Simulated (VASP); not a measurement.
Input of a VASP 6.6.1 run:

Contents of INCAR:

```
  PREC = Accurate
  ENCUT = 520
  EDIFF = 1E-8
  ISMEAR = -1
  SIGMA = 0.05
  LREAL = False
  LASPH = True
  NELM = 150
  ALGO = Normal
  ISIF = 2
  LWAVE = False
  LCHARG = False
  ISPIN = 2
  MAGMOM = 2 0 0 0
  LORBIT = 11
  LMAXMIX = 6
  GGA = PE
  LEFG = True
  NBANDS = 22
```

KPOINTS

```
regular mesh
0
Gamma
  8 8 8
```

The input POSCAR:

```
PrMg3
1.0
    0.0000000000      3.6940000000      3.6940000000
    3.6940000000      0.0000000000      3.6940000000
    3.6940000000      3.6940000000      0.0000000000
Pr Mg
1 3
Direct
    0.0000000000      0.0000000000      0.0000000000
    0.5000000000      0.5000000000      0.5000000000
    0.2500000000      0.2500000000      0.2500000000
    0.7500000000      0.7500000000      0.7500000000
```

Potentials or basis: VASP PAW PBE potentials, release 64 (Pr, Mg).

Command:

```console
$ cat potpaw_PBE.64/Pr/POTCAR potpaw_PBE.64/Mg/POTCAR > POTCAR
$ mpirun -np 1 vasp_std > vasp.out
```

Task: Estimate the site moments.

Result: Pr +2.13; Mg -0.01, +0.00 (each value once) μB.

Task: Predict the net moment.

Result: 2.37 μB per cell.

Task: Estimate the pressure.

Result: 0.7 GPa.

Caveat: the magnetic or orbital state may not be the lowest. The state reached can hang on the start; a lower one may exist.

Timing: the VASP run behind this (4 atoms in its input) took 4 min of wall time on one MPI rank of Intel Xeon 6975P-C (Granite Rapids). The host was shared with other jobs.
